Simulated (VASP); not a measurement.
A run of VASP 6.6.1:

Contents of INCAR:

```
PREC = Accurate
ENCUT = 500
EDIFF = 1E-7
ISMEAR = 0
SIGMA = 0.2
LREAL = False
LASPH = True
NELM = 120
ALGO = Normal
ISIF = 3
LWAVE = False
LCHARG = False
GGA = PE
IBRION = 2
NSW = 36
EDIFFG = -0.08
GGA_COMPAT = False
NELMIN = 4
```

KPOINTS

```
regular mesh
0
Gamma
  5 5 5
```

POSCAR

```
Si3B5
1.0
   -2.5508098200      2.5508098200      3.3334234400
    2.5508098200     -2.5508098200      3.3334234400
    2.5508098200      2.5508098200     -3.3334234400
Si B
3 5
Direct
    0.0000000000      0.0000000000      0.0000000000
    0.2606297600      0.2606297600      0.0000000000
    0.7393702400      0.7393702400      0.0000000000
    0.5000000000      0.8897262300      0.3897262300
    0.5000000000      0.1102737700      0.6102737700
    0.1102737700      0.5000000000      0.6102737700
    0.8897262300      0.5000000000      0.3897262300
    0.5000000000      0.5000000000      0.0000000000
```

Potentials or basis: VASP PAW PBE potentials, release 64 (Si, B).

Run with:

```console
$ cat potpaw_PBE.64/Si/POTCAR potpaw_PBE.64/B/POTCAR > POTCAR
$ mpirun -np 1 vasp_std > vasp.out
```

Hardware: 1 thread of Intel Xeon 8481C (shared host).

Q: How long does it take, and how much memory?

A: Run time: 9.7 min on 1 thread of Intel Xeon 8481C, with other jobs on the host, peak memory 0.21 GiB. Counts: scf iterations 230, k points 18, ion steps 23.
